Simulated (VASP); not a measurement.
The system is MnGeF3.

```
CELL_PARAMETERS angstrom
5.36080 0.00000 0.00000
-2.68040 4.64259 0.00000
-2.68040 1.54753 5.10410
ATOMIC_POSITIONS crystal
Mn 0.36388 0.63612 0.09164
Mn 0.63612 0.36388 0.90836
Ge 0.15687 0.84313 0.47061
Ge 0.84313 0.15687 0.52939
F 0.55990 0.79600 0.72210
F 0.20400 0.04180 0.72210
F 0.95820 0.44010 0.72210
F 0.44010 0.20400 0.27790
F 0.79600 0.95820 0.27790
F 0.04180 0.55990 0.27790
```

Base run:

```yaml
Program: VASP 6.6.1
Functional: PBE
Potentials_or_basis: VASP PAW PBE potentials, release 64 (Mn_pv, Ge_d, F)
Cutoff: 520 eV
k_mesh: 4 × 4 × 4
Occupations: fermi-dirac, width 0.1 eV
Spin: no spin polarisation
```

Its results: band gap on the k mesh zero (bands 48 and 49 overlap by 0.05 eV); pressure 21.7 GPa; largest force 3.038 eV/Å.

**Question.** The run is repeated on the same cell with these changes: functional from PBE to PBEsol; occupations from fermi-dirac, width 0.1 eV to fermi-dirac, width 0.001 eV. What comes out?

**Answer.** Band gap on the k mesh zero (bands 48 and 49 overlap by 0.02 eV); pressure 15.5 GPa; largest force 2.867 eV/Å.

Caveats: the cell stands under pressure; the run has no spin polarisation; semilocal functionals often make such compounds metallic where correlation or magnetic order opens a gap, which also shifts bond lengths; forces of over 1 eV/Å act on the atoms, so gaps and moduli don't describe the material at rest (at least some runs); the PAW data sets were made with another functional, which shifts forces and pressure a little (at least some runs).

Wall times with 10 atoms in the input: PBE single point, 2.8 min; PBEsol single point, 3.4 min. They ran on one MPI rank of Intel Xeon Platinum 8259CL (Skylake/Cascade Lake). Launch command: `mpirun -np 1 vasp_std > vasp.out`. Each time covers all that its run computed. The hosts were shared with other jobs, which can slow a run.
